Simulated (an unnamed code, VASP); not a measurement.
# One calculation of Al, two programs

```
Al
1.0
    -2.64600    2.64600    3.74133
     2.64600   -2.64600    3.74133
     2.64600    2.64600   -3.74133
Al
6
Direct
  0.50000 0.50000 0.00000
  0.25000 0.75000 0.50000
  0.87500 0.62500 0.75000
  0.87500 0.12500 0.25000
  0.37500 0.12500 0.25000
  0.87500 0.12500 0.75000
```

Alike in both runs: functional PBE; k mesh 10 × 10 × 10; occupations gaussian, width 0.1 eV; no spin polarisation.

The unnamed code relaxed the structure, and its values are those at the end. VASP's run is a single point on that final structure, the one shown.

```csv
,VASP,unnamed code
version,VASP 6.6.1,unnamed code
potentials or method,"VASP PAW PBE potentials, release 64 (Al)","scalar-relativistic, plane waves, PAW"
plane-wave cutoff (eV),520,420
valence electrons in the cell,18,18
```

|  | VASP | unnamed code | unnamed code less VASP |
| --- | --- | --- | --- |
| gap on the k mesh at the Fermi level (eV) | none | none | - |
| pressure (GPa) | 0.0 | 0.0 | +0.02 |

A gap of «none» marks a metal or a gap that the smearing closes.

Time and hardware:

- unnamed code: 143 s of wall time on 1 thread of an Intel Xeon at 2.5 GHz (Skylake/Cascade Lake), started by `dft run input.yaml --threads 1 --pin off --max-ram 2560MiB --backend cpu --events-out ev --progress --plain --runs-dir out`.

Each run was timed once on a shared host, so it is rough. The unnamed code's time covers its whole relaxation, of 5 steps. The unnamed code was a development build.
